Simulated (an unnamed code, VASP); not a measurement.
GeW in VASP and in the unnamed code

Contents of INCAR:

```
  PREC = Accurate
  ENCUT = 500
  EDIFF = 1E-7
  ISMEAR = 0
  SIGMA = 0.2
  LREAL = False
  LASPH = True
  NELM = 120
  ALGO = Normal
  ISIF = 3
  LWAVE = False
  LCHARG = False
  GGA = PE
  IBRION = 2
  NSW = 36
  EDIFFG = -0.08
  GGA_COMPAT = False
  NELMIN = 4
```

The input KPOINTS:

```
Automatic mesh
0
Gamma
  6 6 6
```

The input POSCAR:

```
GeW
1.0
    0.0000000000      2.8274524300      2.8274524300
    2.8274524300      0.0000000000      2.8274524300
    2.8274524300      2.8274524300      0.0000000000
Ge W
1 1
Direct
    0.0000000000      0.0000000000      0.0000000000
    0.7500000000      0.7500000000      0.7500000000
```

Input for the unnamed code:

```yaml
crystal:
  lattice:
    - [0.0, 2.82745243, 2.82745243]
    - [2.82745243, 0.0, 2.82745243]
    - [2.82745243, 2.82745243, 0.0]
  atoms:
    - { symbol: Ge, position: [0.0, 0.0, 0.0] }
    - { symbol: W, position: [0.75, 0.75, 0.75] }
basis:
  ecutwfc: 420
kpoints:
  mp_grid: { grid: [6, 6, 6] }
hamiltonian:
  xc: pbe
scf:
  occupations: { method: gaussian, width: 0.2 }
  lower_state_search: "off"
output:
  forces: true
  stress: true
  eigenvalues: true
relax:
  adjacent_minimum: "off"
  f_tol: 0.08
  max_steps: 16
  cell: { stress_tol: 0.8 }
```

Alike in both runs: task relaxation of cell and atoms; functional PBE; k mesh 6 × 6 × 6; occupations gaussian, width 0.2 eV; no spin polarisation.

|  | VASP | unnamed code |
| --- | --- | --- |
| version | VASP 6.6.1 | unnamed code |
| potentials or method | VASP PAW PBE potentials, release 64 (Ge_d, W_sv) | scalar-relativistic, plane waves, PAW |
| plane-wave cutoff (eV) | 500 | 420 |
| valence electrons in the cell | 28 | 28 |

The unnamed code gave:

- gap on the k mesh at the Fermi level, each at its own relaxed structure (eV): none
- relaxed volume (Å³/atom): 23.43
- relaxed length of the cell vector where the two differ most in proportion (Å): 4.047

Which values does VASP return?

gap on the k mesh at the Fermi level, each at its own relaxed structure (eV): none; relaxed volume (Å³/atom): 23.26; relaxed length of the cell vector where the two differ most in proportion (Å): 4.037.

A gap of «none» marks a metal or a gap that the smearing closes.

Spin-orbit coupling is off throughout.

Cost of the runs:

|  | VASP | unnamed code |
| --- | --- | --- |
| wall time | not given | 4.3 s |
| run on | 1 core | 1 thread |
| processor | Intel Xeon 8481C | Intel Xeon Gold 6455B (Sapphire Rapids) |
| launch command | `mpirun -np 1 vasp_std > vasp.out` | `dft run input.yaml --threads 1 --pin off --max-ram 2560MiB --backend cpu --events-out ev --progress --plain --runs-dir out` |

Each run was timed once on a shared host, so it is rough. The unnamed code's time covers its whole relaxation, of 3 steps. The unnamed code was a development build. These times show the scale of the cost.
